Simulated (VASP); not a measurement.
Crystal: Cd2HgS3.

```xyz
6
Lattice="3.6775 -2.1232 0.0000 3.6775 2.1232 0.0000 0.0000 0.0000 9.3402" Properties=species:S:1:pos:R:3 pbc="T T T"
Cd    0.8883    0.5129    6.2268
Cd    2.7892   -1.6103    3.1134
Hg    3.6775    1.0975    0.0000
S     1.9987    1.1539    1.5567
S     3.6775   -0.1847    4.6701
S     1.6788   -0.9693    7.7835
```

| Property | Result |
| --- | --- |
| Program | VASP 6.6.1 |
| Task | relaxation of cell and atoms |
| Functional | PBE |
| Potentials or basis | VASP PAW PBE potentials, release 64 (Cd, Hg, S) |
| Cutoff | 500 eV |
| k mesh | 6 × 6 × 2 |
| Occupations | gaussian, width 0.1 eV |
| Spin | no spin polarisation |

At the start: pressure 7.5 GPa; volume 24.31 Å³/atom.

**Question.** Where does the relaxation end?

**Answer.** Over 34 steps the energy falls by 170.4 meV/atom and the volume is 24.06 Å³/atom (-1.0 %); space group C2 (No. 5, to 0.1 Å) before and after.

Step by step:
```
step  energy change (eV)  largest force (eV/Å)  pressure (GPa)  volume (Å³)
   1              0.0000                1.6955            7.53       145.86
   2             -0.2964                0.5867           -3.87       171.24
   3             -0.4585                0.2159           -0.53       160.72
   4             -0.4584                0.2275           -0.41       160.41
   5             -0.4859                0.2995           -0.32       159.16
   6             -0.5301                0.7507            0.16       155.34
   7             -0.5442                0.7135            0.09       154.95
   8             -0.5837                0.6064           -0.10       153.76
   9             -0.6493                0.4230           -0.40       151.35
  10             -0.7150                0.5128           -0.61       146.34
  11             -0.7572                0.4192           -0.11       143.77
  12             -0.7824                0.2228            2.19       136.26
  13             -0.7937                0.2865            1.13       139.21
  14             -0.8435                0.2450            0.68       140.23
  15             -0.9003                0.3201           -0.20       142.84
  16             -0.9292                0.2303            0.03       142.66
  17             -0.9423                0.3185            0.37       142.40
  18             -0.9597                0.1958            0.08       143.86
  19             -0.9661                0.2289           -0.21       145.44
  20             -0.9794                0.1565           -0.16       145.48
  21             -0.9824                0.1445           -0.11       145.50
  22             -0.9868                0.1343            0.35       144.86
  23             -0.9869                0.1226            0.31       144.91
  24             -0.9914                0.0978            0.03       145.63
  25             -0.9932                0.1028           -0.32       146.52
  26             -0.9976                0.0858           -0.15       146.01
  27             -1.0004                0.0765            0.17       145.12
  28             -1.0061                0.0691            0.12       145.21
  29             -1.0157                0.0821           -0.05       145.50
  30             -1.0165                0.0967           -0.12       145.60
  31             -1.0207                0.0850           -0.06       144.91
  32             -1.0207                0.0918           -0.05       144.87
  33             -1.0219                0.0214            0.26       144.16
  34             -1.0223                0.0182            0.16       144.38
```

Final structure:
```
CELL_PARAMETERS angstrom
3.62090 -2.05861 0.20283
3.62090 2.05861 0.20283
0.58665 0.00000 9.71761
ATOMIC_POSITIONS crystal
Cd 0.00072 0.40523 0.66360
Cd 0.59477 0.99928 0.33640
Hg 0.30635 0.69365 0.00000
S 0.03910 0.45793 0.18142
S 0.51699 0.48301 0.50000
S 0.54207 0.96090 0.81858
```

Run time: the PBE cell relaxation behind this (6 atoms in its input) took 33 min on one MPI rank of Intel Xeon 8259CL. Command: `mpirun -np 1 vasp_std > vasp.out`. The host was shared with other jobs.
